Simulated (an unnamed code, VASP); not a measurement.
# Two plane-wave programs on CuO

```xyz
4
Lattice="2.8940 -0.0155 -0.0040 0.0238 2.8939 -0.0039 0.0103 0.0102 5.0924" Properties=species:S:1:pos:R:3 pbc="T T T"
Cu    1.4522   -0.0026    2.5442
Cu    0.0119    1.4470   -0.0020
O     0.0271    2.8957    1.2691
O     2.9010   -0.0070    3.8153
```

Alike in both runs: functional PBEsol; k mesh 14 × 14 × 8; occupations gaussian, width 0.1 eV; no spin polarisation.

The unnamed code relaxed the structure, and its values are those at the end. VASP's run is a single point on that final structure, the one shown.

|  | VASP | unnamed code |
| --- | --- | --- |
| version | VASP 6.6.1 | unnamed code |
| potentials or method | VASP PAW PBE potentials, release 64 (Cu_sv_GW, O) | scalar-relativistic, plane waves, PAW |
| plane-wave cutoff (eV) | 820 | 420 |
| valence electrons in the cell | 50 | 50 |

```tsv
	VASP	unnamed code	unnamed code less VASP
gap on the k mesh at the Fermi level (eV)	none	none	-
pressure (GPa)	-0.8	0.0	+0.80
```

VASP's potentials were made for PBE, not for PBEsol. A gap of «none» marks a metal or a gap that the smearing closes.

Cost of the runs:

- unnamed code: 157 s of wall time on 2 threads of an Intel Xeon at 2.7 GHz, started by `dft run input.yaml --threads 2 --pin off --max-ram 5120MiB --backend cpu --events-out ev --progress --plain --runs-dir out`.

Each run was timed once on a host shared with other jobs, which can slow it. The unnamed code's time covers its whole relaxation, of 7 steps. The unnamed code was a development build. These times show the scale of the cost.
